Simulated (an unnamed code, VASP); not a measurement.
# Two plane-wave programs on InGaN

The input INCAR:

```
SYSTEM = InGaN
PREC = Accurate
ENCUT = 1330
EDIFF = 1E-7
ISMEAR = 0
SIGMA = 0.1
LREAL = .FALSE.
LASPH = .TRUE.
NELM = 120
ALGO = Normal
ISIF = 3
LWAVE = .FALSE.
LCHARG = .FALSE.
GGA = PE
IBRION = 2
NSW = 90
EDIFFG = -0.04
GGA_COMPAT = .FALSE.
NELMIN = 4
```

The input KPOINTS:

```
Automatic mesh
0
G
  4 4 6
  0 0 0
```

Contents of POSCAR:

```
InGaN
1.0
    4.0760187700      0.0000000000      0.0000000000
    0.0000000000      4.0760187700      0.0000000000
    0.0000000000      0.0000000000      3.6488622200
In Ga N
1 1 1
Direct
    0.0000000000      0.0000000000      0.5000000000
    0.5000000000      0.5000000000      0.0000000000
    0.0000000000      0.0000000000      0.0000000000
```

Input for the unnamed code:

```yaml
crystal:
  lattice:
    - [4.07601877, 0.0, 0.0]
    - [0.0, 4.07601877, 0.0]
    - [0.0, 0.0, 3.64886222]
  atoms:
    - { symbol: In, position: [0.0, 0.0, 0.5] }
    - { symbol: Ga, position: [0.5, 0.5, 0.0] }
    - { symbol: "N", position: [0.0, 0.0, 0.0] }
basis:
  ecutwfc: 420
kpoints:
  mp_grid: { grid: [4, 4, 6] }
hamiltonian:
  xc: pbe
scf:
  occupations: { method: gaussian, width: 0.1 }
  lower_state_search: "off"
output:
  forces: true
  stress: true
  eigenvalues: true
relax:
  adjacent_minimum: "off"
  f_tol: 0.04
  max_steps: 70
  cell: { stress_tol: 0.4 }
```

Alike in both runs: task relaxation of cell and atoms; functional PBE; k mesh 4 × 4 × 6; occupations gaussian, width 0.1 eV; no spin polarisation.

|  | VASP | unnamed code |
| --- | --- | --- |
| version | VASP 6.6.1 | unnamed code |
| potentials or method | VASP PAW PBE potentials, release 64 (In_d, Ga_d, N_h), cutoff 1330 eV | scalar-relativistic, plane waves, PAW |
| valence electrons in the cell | 31 | 31 |

```tsv
	VASP	unnamed code	unnamed code less VASP
gap on the k mesh at the Fermi level, each at its own relaxed structure (eV)	none	none	-
relaxed volume (Å³/atom)	16.61	17.04	+0.435
relaxed length of the cell vector where the two differ most in proportion (Å)	5.771	5.952	+0.1809
```

A gap of «none» marks a metal or a gap that the smearing closes.

The k mesh is coarse, so the values compare programs but aren't converged. Noted on VASP's run: the volume moved by over 15 %.

How long it took:

|  | unnamed code | VASP |
| --- | --- | --- |
| wall time | 122 s | not given |
| run on | 1 thread | 1 core |
| processor | Intel Xeon at 2.5 GHz (Skylake/Cascade Lake) | Intel Xeon Platinum 8259CL (Skylake/Cascade Lake) |
| launch command | `dft run input.yaml --threads 1 --pin off --max-ram 2560MiB --backend cpu --events-out ev --progress --plain --runs-dir out` | `mpirun -np 1 vasp_std > vasp.out` |

Each time is that of a single run on a host shared with other jobs, which can slow it. The unnamed code's time covers its whole relaxation, of 22 steps. The unnamed code was a development build.
